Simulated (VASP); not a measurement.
# Ti2C in VASP: further runs

The runs below take Ti2C through single point, with LDA.

All numbers are computed with VASP 6.6.1; they aren't measurements. Logs are shortened: lines on timing, memory, paths and dates and some standing lists are left out, and cuts for length are marked.

## Step 1: The cell of the first run

The cell holds a slab with vacuum, 6 atoms: a = 3.081 Å, b = 3.081 Å, c = 17.091 Å, α = 90.00°, β = 90.00°, γ = 120.00°.

## Step 2: Single point, LDA

INCAR reads:

```
PREC     = Accurate       # precision mode
ENCUT    = 520            # plane-wave cutoff, eV
EDIFF    = 1E-6           # SCF threshold, eV
ISMEAR   = -1             # smearing method
SIGMA    = 0.1            # smearing width, eV
LREAL    = F              # projectors in reciprocal space
LASPH    = T              # aspherical terms in the spheres
NELM     = 120            # most SCF steps
ALGO     = Normal         # electronic algorithm
ISIF     = 2              # what is computed and relaxed
LWAVE    = F              # write WAVECAR
LCHARG   = F              # write CHGCAR
LDIPOL   = T            
IDIPOL   = 3            
DIPOL    = 0.5 0.5 0.500
GGA      = CA             # functional
NBANDS   = 37             # bands
GGA_COMPAT= F            
NELMDL   = -8
```

KPOINTS reads:

```
Automatic mesh
0
Gamma
  6 6 1
```

POSCAR reads:

```
Ti2C
1.0
    3.0813960000      0.0000000000      0.0000000000
   -1.5406980000      2.6685680000      0.0000000000
    0.0000000000      0.0000000000     17.0906254448
Ti C
4 2
Direct
    0.0000000460      0.0000000920      0.4257805233
    0.6666666831      0.3333333662      0.2925580469
    0.6666667751      0.3333335502      0.7074419531
    0.3333334122      0.6666668245      0.5742194767
    0.3333333646      0.6666667291      0.3591692851
    0.0000000937      0.0000001874      0.6408307149
```

Potentials or basis: VASP PAW LDA potentials, release 64 (Ti_sv, C).

Run with:

```sh
> cat potpaw_LDA.64/Ti_sv/POTCAR potpaw_LDA.64/C/POTCAR > POTCAR
> mpirun -np 1 vasp_std > vasp.out
```

OUTCAR:

```text
PREC = Accurate
   ENCUT = 520
   EDIFF = 1E-6
   ISMEAR = -1
   LREAL = F
   LASPH = T
   NELM = 120
   ISIF = 2
   GGA = CA
   NELMDL = -8

 ion  position               nearest neighbor table
   1  0.000  0.000  0.426-   5 2.11   5 2.11   5 2.11   2 2.89   2 2.89   2 2.89
   2  0.667  0.333  0.293-   5 2.11   5 2.11   5 2.11   1 2.89   1 2.89   1 2.89
   3  0.667  0.333  0.707-   6 2.11   6 2.11   6 2.11   4 2.89   4 2.89   4 2.89
   4  0.333  0.667  0.574-   6 2.11   6 2.11   6 2.11   3 2.89   3 2.89   3 2.89
   5  0.333  0.667  0.359-   1 2.11   2 2.11   1 2.11   2 2.11   1 2.11   2 2.11
   6  0.000  0.000  0.641-   4 2.11   3 2.11   3 2.11   4 2.11   4 2.11   3 2.11

  LATTYP: Found a hexagonal cell.
 ALAT       =     3.0813960000
 C/A-ratio  =     5.5463904817

  Lattice vectors:

 A1 = (   3.0813960000,   0.0000000000,   0.0000000000)
 A2 = (  -1.5406980000,   2.6685680000,   0.0000000000)
 A3 = (   0.0000000000,   0.0000000000,  17.0906254448)

Analysis of symmetry for initial positions (statically):
=====================================================================
 Subroutine PRICEL returns:
 Original cell was already a primitive cell.

 Routine SETGRP: Setting up the symmetry group for a
 hexagonal supercell.

 Subroutine GETGRP returns: Found 12 space group operations
 (whereof  6 operations were pure point group operations)
 out of a pool of 24 trial point group operations.

The static configuration has the point symmetry C_3v.
 The point group associated with its full space group is D_3d.

Analysis of symmetry for dynamics (positions and initial velocities):
=====================================================================
 Subroutine PRICEL returns:
 Original cell was already a primitive cell.

 Routine SETGRP: Setting up the symmetry group for a
 hexagonal supercell.

 Subroutine GETGRP returns: Found 12 space group operations
 (whereof  6 operations were pure point group operations)
 out of a pool of 24 trial point group operations.

The dynamic configuration has the point symmetry C_3v.
 The point group associated with its full space group is D_3d.

 Subroutine INISYM returns: Found 12 space group operations
 (whereof  6 operations are pure point group operations),
 and found     1 'primitive' translations

----------------------------------------------------------------------------------------

                                     Primitive cell

[... 89 lines left out ...]
   TEBEG  =    0.0;   TEEND  =   0.0 temperature during run
   PSTRESS=    0.0 pullay stress
   NELECT =      56.0000    total number of electrons
   NUPDOWN=      -1.0000    fix difference up-down
   EMIN   =  10.00;   EMAX   =-10.00  energy-range for DOS
   EFERMI =   0.00;   METHOD = LEGACY
   ISMEAR =    -1;   SIGMA  =   0.10  broadening in eV -4-tet -1-fermi 0-gaus
   EFERMI_NEDOS =   21; number of points for ismear=-14 and -15
   IALGO  =     38    algorithm
   IMIX   =      4    mixing-type and parameters
     AMIX     =   0.40;   BMIX     =  1.00
     AMIX_MAG =   1.60;   BMIX_MAG =  1.00
  volume/ion in A,a.u.               =      23.42       158.06
  Fermi-wavevector in a.u.,A,eV,Ry     =   1.204693  2.276539 19.745923  1.451284
  Thomas-Fermi vector in A             =   2.340410
   LORBIT       =      0    0 simple, 1 ext, 2 COOP (PROOUT), +10 PAW based schemes
   GGA     = CA    functional components
   LHFCALC =     F    Hartree Fock is set to
   AEXX    =    0.0000 exact exchange contribution
   IVDW    =     0    specifies the selected vdW correction
   LEPSILON=     F    determine dielectric tensor
   LRPA    =     F    only Hartree local field effects (RPA)
 non-spin polarized calculation
  energy-cutoff  :      520.00
  volume of cell :      140.53
 maximum number of plane-waves:      3804
 NGX is ok and might be reduce to    24
   NGX = 11   NGY = 11   NGZ = 63

 dipolmoment           0.000000      0.000000     -0.000000 electrons x Angstroem

 number of electron      55.9999988 magnetization

 dipolmoment           0.000000      0.000000      0.000000 electrons x Angstroem

 Free energy of the ion-electron system (eV)
  ---------------------------------------------------
  ext. energy  EPLUGINS =         0.00000000
  ---------------------------------------------------
  free energy    TOTEN  =       -56.58178696 eV

  energy without entropy =      -56.34878100  energy(sigma->0) =      -56.46528398

 E-fermi :   2.8193     XC(G=0):  -7.9404

 val. band max:        2.7867291393   @ k =   0.3333   0.3333   0.0000
 cond. band min:       2.8572807084   @ k =   0.1667   0.1667   0.0000
 fundamental gap:      0.0705515691
 Fermi energy:         2.8192785265

 k-point     1 :       0.0000    0.0000    0.0000
  band No.  band energies     occupation
      1     -53.3559      2.00000
      2     -53.3549      2.00000
      3     -53.1618      2.00000
      4     -53.1335      2.00000
      5     -30.2759      2.00000
      6     -30.2380      2.00000
[... 269 lines left out ...]
     36       5.4115      0.00000
     37       5.6386      0.00000

------------------------ aborting loop because EDIFF is reached ----------------------------------------

 vacuum level on the upper side and lower side of the slab       (xc-potential included)        -0.911        -0.911

  FORCE on cell =-STRESS in cart. coord.  units (eV):
  Direction    XX          YY          ZZ          XY          YZ          ZX
  --------------------------------------------------------------------------------------
  -------------------------------------------------------------------------------------
  Total       -5.5500143     -5.5500176     -4.1571664     -0.0000000      0.0000000      0.0000000
  in kB      -63.2733662    -63.2734034    -47.3940960     -0.0000000      0.0000000      0.0000000
  external PRESSURE =     -57.9802885 kB  Pullay stress =       0.0000000 kB

 VOLUME and BASIS-vectors are now :
 -----------------------------------------------------------------------------
  energy-cutoff  :      520.00
  volume of cell :      140.53
      direct lattice vectors                 reciprocal lattice vectors
     3.081396000  0.000000000  0.000000000     0.324528233  0.187366408  0.000000000
    -1.540698000  2.668568000  0.000000000     0.000000000  0.374732816  0.000000000
     0.000000000  0.000000000 17.090625445     0.000000000  0.000000000  0.058511609

 POSITION                                       TOTAL-FORCE (eV/Angst)
 -----------------------------------------------------------------------------------
     -0.00000      0.00000      7.27686         0.000000     -0.000000     -0.158148
      1.54070      0.88952      5.00000         0.000000      0.000000      0.990179
      1.54070      0.88952     12.09063        -0.000000      0.000000     -0.990179
     -0.00000      1.77905      9.81377         0.000000     -0.000000      0.158148
      0.00000      1.77905      6.13843        -0.000000      0.000000     -0.517963
      0.00000      0.00000     10.95220         0.000000      0.000000      0.517963
 -----------------------------------------------------------------------------------
    total drift:                                0.000000     -0.002355      0.000119

  FREE ENERGIE OF THE ION-ELECTRON SYSTEM (eV)
  ---------------------------------------------------
  free  energy   TOTEN  =       -56.5817869579 eV

  energy  without entropy=      -56.3487810004  energy(sigma->0) =      -56.46528398

 vacuum level on the upper side and lower side of the slab         6.533         6.533
```

OSZICAR:

```text
N       E                     dE             d eps       ncg     rms          rms(c)
DAV:   1     0.740105905549E+03    0.74011E+03   -0.29923E+04   550   0.166E+03
DAV:   2     0.377949075126E+02   -0.70231E+03   -0.68530E+03   533   0.518E+02
DAV:   3    -0.615954500864E+02   -0.99390E+02   -0.98232E+02   838   0.171E+02
[... 16 lines left out ...]
DAV:  20    -0.565817274836E+02   -0.32555E-03   -0.34072E-04   683   0.105E-01    0.222E-02
DAV:  21    -0.565817609011E+02   -0.33417E-04   -0.34443E-05   708   0.439E-02    0.151E-02
DAV:  22    -0.565817843681E+02   -0.23467E-04   -0.20403E-05   581   0.328E-02    0.506E-03
DAV:  23    -0.565817861604E+02   -0.17924E-05   -0.24950E-06   516   0.105E-02    0.357E-03
DAV:  24    -0.565817869579E+02   -0.79741E-06   -0.27927E-06   422   0.902E-03
   1 F= -.56581787E+02 E0= -.56465284E+02  d E =-.233006E+00
```

stdout:

```text
POSCAR found type information on POSCAR TiC
 POSCAR found :  2 types and       6 ions
 scaLAPACK will be used
 LDA part: xc-table for (Slater(with rela. corr.)+CA(PZ))
 , standard interpolation
 POSCAR, INCAR and KPOINTS ok, starting setup
 FFT: planning ... GRIDC
 FFT: planning ... GRID_SOFT
 FFT: planning ... GRID
 WAVECAR not read
 entering main loop
```

It took 71 s on 1 thread of AMD EPYC 7R13, shared host; peak memory 0.22 GiB.

What came out:

| Item | Value |
| --- | --- |
| Free energy | -56.5818 eV |
| Largest force | 0.990 eV/Å |
| Band gap on the k mesh | zero (bands 28 and 29 overlap by 0.36 eV) |

Forces on the atoms (eV/Å):
```
Ti   0.000  0.000 -0.158
Ti   0.000  0.000  0.990
Ti   0.000  0.000 -0.990
Ti   0.000  0.000  0.158
C    0.000  0.000 -0.518
C    0.000  0.000  0.518
```

Caveat: the k points lie up to 0.39 Å⁻¹ apart.

(Part 1 of 3 ends here.)

The gap in the log of VASP goes by the Fermi energy; the results here count the filled bands.